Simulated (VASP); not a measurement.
Co:

```
Co
1.0
     2.50700    0.00000    0.00000
    -1.25350    2.17113    0.00000
     0.00000    0.00000    3.96991
Co
2
Direct
  0.33333 0.66667 0.25000
  0.66666 0.33333 0.75000
```

| Item | Value |
| --- | --- |
| Program | VASP 6.6.1 |
| Task | relaxation of cell and atoms |
| Functional | PBE |
| Potentials or basis | VASP PAW PBE potentials, release 64 (Co) |
| Cutoff | 600 eV |
| k mesh | 8 × 8 × 5 |
| Occupations | fermi-dirac, width 0.1 eV |
| Spin | no spin polarisation |

At the start: pressure -9.5 GPa; volume 10.80 Å³/atom.

Task: How do energy, volume and symmetry change on relaxing?

Result: Over 10 steps the energy falls by 15.7 meV/atom and the volume is 10.34 Å³/atom (-4.3 %); space group P6_3/mmc (No. 194, to 0.05 Å).

Step by step:
```tsv
step	energy change (eV)	largest force (eV/Å)	pressure (GPa)	volume (Å³)
1	0.0000	0.0000	-9.51	21.61
2	0.0121	0.0000	14.22	19.66
3	-0.0300	0.0000	0.15	20.68
4	-0.0300	0.0000	0.36	20.66
5	-0.0313	0.0000	0.17	20.67
6	-0.0313	0.0000	0.21	20.67
7	-0.0313	0.0000	0.19	20.67
8	-0.0313	0.0000	0.20	20.67
9	-0.0313	0.0000	-0.27	20.71
10	-0.0314	0.0000	-0.01	20.69
```

Final structure:
```
Co
1.0
     2.45735    0.00000    0.00000
    -1.22867    2.12813    0.00000
     0.00000    0.00000    3.95576
Co
2
Direct
  0.33333 0.66667 0.25000
  0.66666 0.33333 0.75000
```

Caveat: the k points lie up to 0.37 Å⁻¹ apart in the final cell; the run has no spin polarisation.

The PBE cell relaxation behind this (2 atoms in its input) needed 55 s on one MPI rank of Intel Xeon 6975P-C (Granite Rapids). The command was `mpirun -np 1 vasp_std > vasp.out`. The host was shared with other jobs, which can slow a run.
